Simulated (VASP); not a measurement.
# GaN in VASP: single point with PBE

Aim: the single point of GaN with PBE.

Program: VASP 6.6.1. These are calculated values, not measurements. Logs are shortened: lines on timing, memory, paths and dates and some standing lists are left out, and cuts for length are marked.

**1. The cell of the first run**

The cell holds a slab with vacuum, 2 atoms: a = 3.154 Å, b = 3.154 Å, c = 18.600 Å, α = 90.00°, β = 90.00°, γ = 120.00°.

**2. Single point, PBE**

Input file INCAR:

```
  PREC = Accurate
  ENCUT = 520
  EDIFF = 1E-6
  ISMEAR = 0
  SIGMA = 0.04
  LREAL = F
  LASPH = T
  NELM = 120
  ALGO = Normal
  ISIF = 2
  LWAVE = F
  LCHARG = F
  LDIPOL = T
  IDIPOL = 3
  DIPOL = 0.5 0.5 0.366
  GGA = PE
  NBANDS = 16
  GGA_COMPAT = F
  NELMDL = -8
```

Input file KPOINTS:

```
regular mesh
0
Gamma
  12 12 1
```

Input file POSCAR:

```
GaN
1.0
    3.1542537064      0.0000000000      0.0000000000
   -1.5771268532      2.7316638397      0.0000000000
    0.0000000000      0.0000000000     18.6000000000
Ga N
1 1
Direct
    0.3333333333      0.6666666667      0.3660670538
    0.6666666667      0.3333333333      0.3660065964
```

Potentials or basis: VASP PAW PBE potentials, release 64 (Ga_d, N).

On the command line:

```console
$ cat potpaw_PBE.64/Ga_d/POTCAR potpaw_PBE.64/N/POTCAR > POTCAR
$ mpirun -np 1 vasp_std > vasp.out
```

OUTCAR:

```text
PREC = Accurate
   ENCUT = 520
   EDIFF = 1E-6
   ISMEAR = 0
   LREAL = F
   LASPH = T
   NELM = 120
   ISIF = 2
   GGA = PE
   NELMDL = -8

 ion  position               nearest neighbor table
   1  0.333  0.667  0.366-   2 1.82   2 1.82   2 1.82
   2  0.667  0.333  0.366-   1 1.82   1 1.82   1 1.82

  LATTYP: Found a hexagonal cell.
 ALAT       =     3.1542537064
 C/A-ratio  =     5.8967989678

  Lattice vectors:

 A1 = (   3.1542537064,   0.0000000000,   0.0000000000)
 A2 = (  -1.5771268532,   2.7316638397,   0.0000000000)
 A3 = (   0.0000000000,   0.0000000000,  18.6000000000)

Analysis of symmetry for initial positions (statically):
=====================================================================
 Subroutine PRICEL returns:
 Original cell was already a primitive cell.

 Routine SETGRP: Setting up the symmetry group for a
 hexagonal supercell.

 Subroutine GETGRP returns: Found  6 space group operations
 (whereof  6 operations were pure point group operations)
 out of a pool of 24 trial point group operations.

The static configuration has the point symmetry C_3v.

Analysis of symmetry for dynamics (positions and initial velocities):
=====================================================================
 Subroutine PRICEL returns:
 Original cell was already a primitive cell.

 Routine SETGRP: Setting up the symmetry group for a
 hexagonal supercell.

 Subroutine GETGRP returns: Found  6 space group operations
 (whereof  6 operations were pure point group operations)
 out of a pool of 24 trial point group operations.

The dynamic configuration has the point symmetry C_3v.

 Subroutine INISYM returns: Found  6 space group operations
 (whereof  6 operations are pure point group operations),
 and found     1 'primitive' translations

----------------------------------------------------------------------------------------

                                     Primitive cell

  volume of cell :     160.2643

  direct lattice vectors                    reciprocal lattice vectors
     3.154253706  0.000000000  0.000000000     0.317032203  0.183038627  0.000000000
    -1.577126853  2.731663840  0.000000000     0.000000000  0.366077255  0.000000000
     0.000000000  0.000000000 18.600000000     0.000000000  0.000000000  0.053763441

  length of vectors
     3.154253706  3.154253706 18.600000000     0.366077255  0.366077255  0.053763441

  position of ions in fractional coordinates (direct lattice)
     0.333333333  0.666666667  0.366067054
     0.666666667  0.333333333  0.366006596

  ion indices of the primitive-cell ions
   primitive index   ion index
                 1           1
                 2           2

----------------------------------------------------------------------------------------

 KPOINTS: regular mesh

Automatic generation of k-mesh.
 Grid dimensions read from file:
 generate k-points for:   12   12    1

 Generating k-lattice:

  Cartesian coordinates                     Fractional coordinates (reciprocal lattice)
     0.026419350  0.015253219  0.000000000     0.083333333  0.000000000  0.000000000
     0.000000000  0.030506438  0.000000000     0.000000000  0.083333333  0.000000000
     0.000000000  0.000000000  0.053763441     0.000000000  0.000000000  1.000000000

  Length of vectors
     0.030506438  0.030506438  0.053763441

  Shift w.r.t. Gamma in fractional coordinates (k-lattice)
     0.000000000  0.000000000  0.000000000

 Subroutine IBZKPT returns following result:
 ===========================================

 Found     19 irreducible k-points:

 Following reciprocal coordinates:
            Coordinates               Weight
  0.000000  0.000000  0.000000      1.000000
  0.083333  0.000000  0.000000      6.000000
  0.166667  0.000000  0.000000      6.000000
  0.250000 -0.000000  0.000000      6.000000
  0.333333 -0.000000  0.000000      6.000000
  0.416667  0.000000  0.000000      6.000000
[... 11 lines left out ...]
  0.333333  0.250000  0.000000     12.000000
  0.333333  0.333333  0.000000      2.000000
   k-points           NKPTS =     19   k-points in BZ     NKDIM =     19   number of bands    NBANDS=     16
   number of dos      NEDOS =    301   number of ions     NIONS =      2
   total plane-waves  NPLWV =  80640
   dimension x,y,z NGX =    24 NGY =   24 NGZ =  140
   dimension x,y,z NGXF=    48 NGYF=   48 NGZF=  280
   ions per type =               1   1
   NGX,Y,Z   is equivalent  to a cutoff of  12.65, 12.65, 12.51 a.u.
   NGXF,Y,Z  is equivalent  to a cutoff of  25.30, 25.30, 25.03 a.u.
 SYSTEM =  unknown system
   PREC   = accura    normal or accurate (medium, high low for compatibility)
   ISTART =      0    job   : 0-new  1-cont  2-samecut
   ICHARG =      2    charge: 1-file 2-atom 10-const
   ISPIN  =      1    spin polarized calculation?
   LNONCOLLINEAR =      F non collinear calculations
   LSORBIT =      F    spin-orbit coupling
   LASPH  =      T    aspherical Exc in radial PAW
   ENCUT  =  520.0 eV  38.22 Ry    6.18 a.u.   5.86  5.86 34.58*2*pi/ulx,y,z
   NELM   =    120;   NELMIN=  2; NELMDL= -8     # of ELM steps
   EDIFF  = 0.1E-05   stopping-criterion for ELM
   LREAL  =      F    real-space projection
   EDIFFG = 0.1E-04   stopping-criterion for IOM
   NSW    =      0    number of steps for IOM
   IBRION =     -1    ionic relax: 0-MD 1-quasi-New 2-CG
   NFREE  =      0    steps in history (QN), initial steepest desc. (CG)
   ISIF   =      2    stress and relaxation
   ISYM   =      2    0-nonsym 1-usesym 2-fastsym
   POTIM  = 0.5000    time-step for ionic-motion
   TEBEG  =    0.0;   TEEND  =   0.0 temperature during run
   PSTRESS=    0.0 pullay stress
   NELECT =      18.0000    total number of electrons
   NUPDOWN=      -1.0000    fix difference up-down
   EMIN   =  10.00;   EMAX   =-10.00  energy-range for DOS
   EFERMI =   0.00;   METHOD = LEGACY
   ISMEAR =     0;   SIGMA  =   0.04  broadening in eV -4-tet -1-fermi 0-gaus
   EFERMI_NEDOS =   21; number of points for ismear=-14 and -15
   IALGO  =     38    algorithm
   IMIX   =      4    mixing-type and parameters
     AMIX     =   0.40;   BMIX     =  1.00
     AMIX_MAG =   1.60;   BMIX_MAG =  1.00
  volume/ion in A,a.u.               =      80.13       540.76
  Fermi-wavevector in a.u.,A,eV,Ry     =   0.789866  1.492630  8.488515  0.623888
  Thomas-Fermi vector in A             =   1.895093
   LORBIT       =      0    0 simple, 1 ext, 2 COOP (PROOUT), +10 PAW based schemes
   GGA     = PE    functional components
   LHFCALC =     F    Hartree Fock is set to
   AEXX    =    0.0000 exact exchange contribution
   IVDW    =     0    specifies the selected vdW correction
   LEPSILON=     F    determine dielectric tensor
   LRPA    =     F    only Hartree local field effects (RPA)
 non-spin polarized calculation
 Gauss-broadening in eV      SIGMA  =   0.04
  energy-cutoff  :      520.00
  volume of cell :      160.26
 maximum number of plane-waves:      4346
 NGX is ok and might be reduce to    24
   NGX = 11   NGY = 11   NGZ = 69

 dipolmoment           0.000000      0.000000      0.000045 electrons x Angstroem

 number of electron      18.0000014 magnetization

 dipolmoment           0.000000      0.000000     -0.000334 electrons x Angstroem

 Free energy of the ion-electron system (eV)
  ---------------------------------------------------
  ext. energy  EPLUGINS =         0.00000000
  ---------------------------------------------------
  free energy    TOTEN  =       -11.41923842 eV

  energy without entropy =      -11.41923842  energy(sigma->0) =      -11.41923842

 E-fermi :  -3.5978     XC(G=0):  -2.3838

 val. band max:       -3.8287605920   @ k =   0.3333   0.3333   0.0000
 cond. band min:      -1.3644212602   @ k =   0.0000   0.0000   0.0000
 fundamental gap:      2.4643393318
 Fermi energy:        -3.5977558425

 k-point     1 :       0.0000    0.0000    0.0000
  band No.  band energies     occupation
      1     -19.3133      2.00000
      2     -17.1321      2.00000
      3     -17.1321      2.00000
      4     -16.8186      2.00000
      5     -16.8185      2.00000
      6     -16.1777      2.00000
[... 8 lines left out ...]
     15       3.8612      0.00000
     16       4.2956      0.00000

 k-point     2 :       0.0833    0.0000    0.0000
  band No.  band energies     occupation
      1     -19.2539      2.00000
      2     -17.1344      2.00000
      3     -17.1094      2.00000
      4     -16.8288      2.00000
      5     -16.8200      2.00000
      6     -16.1429      2.00000
[... 8 lines left out ...]
     15       4.0252      0.00000
     16       4.3467      0.00000

 k-point     3 :       0.1667    0.0000    0.0000
  band No.  band energies     occupation
      1     -19.0952      2.00000
      2     -17.1330      2.00000
      3     -17.0463      2.00000
      4     -16.8565      2.00000
      5     -16.8240      2.00000
      6     -16.0324      2.00000
[... 8 lines left out ...]
     15       4.4733      0.00000
     16       4.4965      0.00000

 k-point     4 :       0.2500   -0.0000    0.0000
  band No.  band energies     occupation
      1     -18.8923      2.00000
      2     -17.1113      2.00000
      3     -16.9574      2.00000
      4     -16.8932      2.00000
      5     -16.8294      2.00000
      6     -15.8275      2.00000
[... 8 lines left out ...]
     15       4.8016      0.00000
     16       4.9211      0.00000
[... 229 lines left out ...]
 k-point    17 :       0.2500    0.2500    0.0000
  band No.  band energies     occupation
      1     -18.5489      2.00000
      2     -17.0774      2.00000
      3     -16.9414      2.00000
      4     -16.8623      2.00000
      5     -16.7903      2.00000
      6     -14.9699      2.00000
[... 8 lines left out ...]
     15       6.1336      0.00000
     16       6.2403      0.00000

 k-point    18 :       0.3333    0.2500    0.0000
  band No.  band energies     occupation
      1     -18.4965      2.00000
      2     -17.0628      2.00000
      3     -16.9459      2.00000
      4     -16.8722      2.00000
      5     -16.7767      2.00000
      6     -14.6936      2.00000
[... 8 lines left out ...]
     15       6.7989      0.00000
     16       7.0091      0.00000

 k-point    19 :       0.3333    0.3333    0.0000
  band No.  band energies     occupation
      1     -18.4746      2.00000
      2     -17.0643      2.00000
      3     -16.9430      2.00000
      4     -16.8804      2.00000
      5     -16.7764      2.00000
      6     -14.5779      2.00000
[... 8 lines left out ...]
     15       7.5124      0.00000
     16       7.9125      0.00000

------------------------ aborting loop because EDIFF is reached ----------------------------------------

 vacuum level on the upper side and lower side of the slab       (xc-potential included)        -0.193        -0.188

  FORCE on cell =-STRESS in cart. coord.  units (eV):
  Direction    XX          YY          ZZ          XY          YZ          ZX
  --------------------------------------------------------------------------------------
  -------------------------------------------------------------------------------------
  Total        2.0313749      2.0313749     -0.0135689     -0.0000000      0.0000000      0.0000000
  in kB       20.3078451     20.3078451     -0.1356500     -0.0000000      0.0000000      0.0000000
  external PRESSURE =      13.4933467 kB  Pullay stress =       0.0000000 kB

 VOLUME and BASIS-vectors are now :
 -----------------------------------------------------------------------------
  energy-cutoff  :      520.00
  volume of cell :      160.26
      direct lattice vectors                 reciprocal lattice vectors
     3.154253706  0.000000000  0.000000000     0.317032203  0.183038627  0.000000000
    -1.577126853  2.731663840  0.000000000     0.000000000  0.366077255  0.000000000
     0.000000000  0.000000000 18.600000000     0.000000000  0.000000000  0.053763441

 POSITION                                       TOTAL-FORCE (eV/Angst)
 -----------------------------------------------------------------------------------
     -0.00000      1.82111      6.80885         0.000000     -0.000000     -0.003530
      1.57713      0.91055      6.80772        -0.000000      0.000000      0.003530
 -----------------------------------------------------------------------------------
    total drift:                                0.000005     -0.000003      0.000010

  FREE ENERGIE OF THE ION-ELECTRON SYSTEM (eV)
  ---------------------------------------------------
  free  energy   TOTEN  =       -11.4192384176 eV

  energy  without entropy=      -11.4192384176  energy(sigma->0) =      -11.41923842

 vacuum level on the upper side and lower side of the slab         1.311         1.317
```

It took 91 s on 1 thread of Intel Xeon 8481C, shared host; peak memory 0.27 GiB.

What came out:

```yaml
Free_energy: -11.4192 eV
Largest_force: 0.004 eV/Å
Band_gap_on_the_k_mesh: 2.46 eV (least direct gap 2.64 eV)
```

Forces on the atoms (eV/Å):
```
Ga   0.000  0.000 -0.004
N    0.000  0.000  0.004
```
